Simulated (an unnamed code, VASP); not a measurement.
**Sc3AlP in VASP and in the unnamed code**

Contents of INCAR:

```
PREC = Accurate
ENCUT = 520
EDIFF = 1E-7
ISMEAR = 0
SIGMA = 0.1
LREAL = F
LASPH = T
NELM = 80
ALGO = Normal
ISIF = 2
LWAVE = F
LCHARG = F
GGA = PE
NBANDS = 28
```

KPOINTS

```
Automatic mesh
0
Gamma
  4 4 4
```

The input POSCAR:

```
Sc3AlP
1.0
    4.5723485200      0.0000000000      0.0000000000
    0.0000000000      4.5723485200      0.0000000000
    0.0000000000      0.0000000000      4.5723485200
Sc Al P
3 1 1
Direct
    0.5000000000      0.0000000000      0.0000000000
    0.0000000000      0.5000000000      0.0000000000
    0.0000000000      0.0000000000      0.5000000000
    0.5000000000      0.5000000000      0.5000000000
    0.0000000000      0.0000000000      0.0000000000
```

Input for the unnamed code:

```yaml
crystal:
  lattice:
    - [4.57234852, 0.0, 0.0]
    - [0.0, 4.57234852, 0.0]
    - [0.0, 0.0, 4.57234852]
  atoms:
    - { symbol: Sc, position: [0.5, 0.0, 0.0] }
    - { symbol: Sc, position: [0.0, 0.5, 0.0] }
    - { symbol: Sc, position: [0.0, 0.0, 0.5] }
    - { symbol: Al, position: [0.5, 0.5, 0.5] }
    - { symbol: P, position: [0.0, 0.0, 0.0] }
basis:
  ecutwfc: 420
kpoints:
  mp_grid: { grid: [4, 4, 4] }
hamiltonian:
  xc: pbe
scf:
  occupations: { method: gaussian, width: 0.1 }
  lower_state_search: "off"
output:
  forces: true
  stress: true
  eigenvalues: true
```

Change from the starting cell: species swapped into the MgNi3B type (Pm-3m, No. 221).

Alike in both runs: task single point; functional PBE; k mesh 4 × 4 × 4; occupations gaussian, width 0.1 eV; no spin polarisation.

|  | VASP | unnamed code |
| --- | --- | --- |
| version | VASP 6.6.1 | unnamed code |
| potentials or method | VASP PAW PBE potentials, release 64 (Sc_sv, Al, P) | scalar-relativistic, plane waves, PAW |
| plane-wave cutoff (eV) | 520 | 420 |
| valence electrons in the cell | 41 | 41 |

The unnamed code gave:

- gap on the k mesh at the Fermi level (eV): none
- pressure (GPa): 19.1

Problem. What did VASP give for the same quantities?

Solution. gap on the k mesh at the Fermi level (eV): none; pressure (GPa): 19.3.

A gap of «none» marks a metal or a gap that the smearing closes.

Time and hardware:

- unnamed code: 2.1 s of wall time on 1 thread of an Intel Xeon Platinum 8259CL (Skylake/Cascade Lake), started by `dft run input.yaml --threads 1 --pin off --max-ram 2560MiB --backend cpu --events-out ev --progress --plain --runs-dir out`.

Each time is that of a single run on a shared host, so it is rough. A run may also have computed things that aren't shown. The unnamed code was a development build. These times show the scale of the cost.
